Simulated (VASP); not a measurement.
Runs of VASP 6.6.1 on RaS. The structure is that of space group Pm-3m (No. 221), or close to it. The cells are those of the table. 

| level | cell | cutoff (eV) | gap on the mesh (eV) | pressure (GPa) |
| --- | --- | --- | --- | --- |
| r2SCAN | a = 3.914 Å, 2 atoms | 550 | 2.29 | 1.0 |
| PBE | a = 4.045 Å, 2 atoms | 500 | (b) | -2.7 |
| r2SCAN+D4 | a = 3.941 Å, 2 atoms | 550 | 2.33 | (a) |
| r2SCAN | a = 3.941 Å, 2 atoms | 550 | 2.33 | 0.0 |
| PBE | a = 3.946 Å, 2 atoms | 500 | 1.93 | 0.0 |
| PBE | a = 4.186 Å, 2 atoms | 500 | 1.95 | -5.1 |
| PBE | a = 3.977 Å, 2 atoms | 500 | (c) | -0.9 |

Alike in all rows: task single point; potentials or basis VASP PAW PBE potentials, release 64 (Ra_sv, S); no spin polarisation; k mesh 6 × 6 × 6; smearing gaussian 0.05 eV.

Task: Estimate the missing entries.

Result: (a) -0.6; (b) 2.04; (c) 1.97.

Caveats: spin-orbit coupling is left out, which moves the levels of the heavy elements; the PAW data sets were made with another functional, which shifts forces and pressure a little (at least some runs); the cell stands under tension (at least some runs).

A k mesh can miss the band edges, and the runs leave out spin-orbit coupling on Ra.

Wall time of the runs with 2 atoms in the input: PBE single point (4 runs), 11 to 18 s each; r2SCAN single point (2 runs), 45 to 46 s each; r2SCAN+D4 single point, 52 s. They ran on one MPI rank of Intel Xeon Platinum 8488C (Sapphire Rapids). Launch command: `mpirun -np 1 vasp_std > vasp.out`. This isn't a like-for-like benchmark. The hosts were shared with other jobs, which can slow a run.
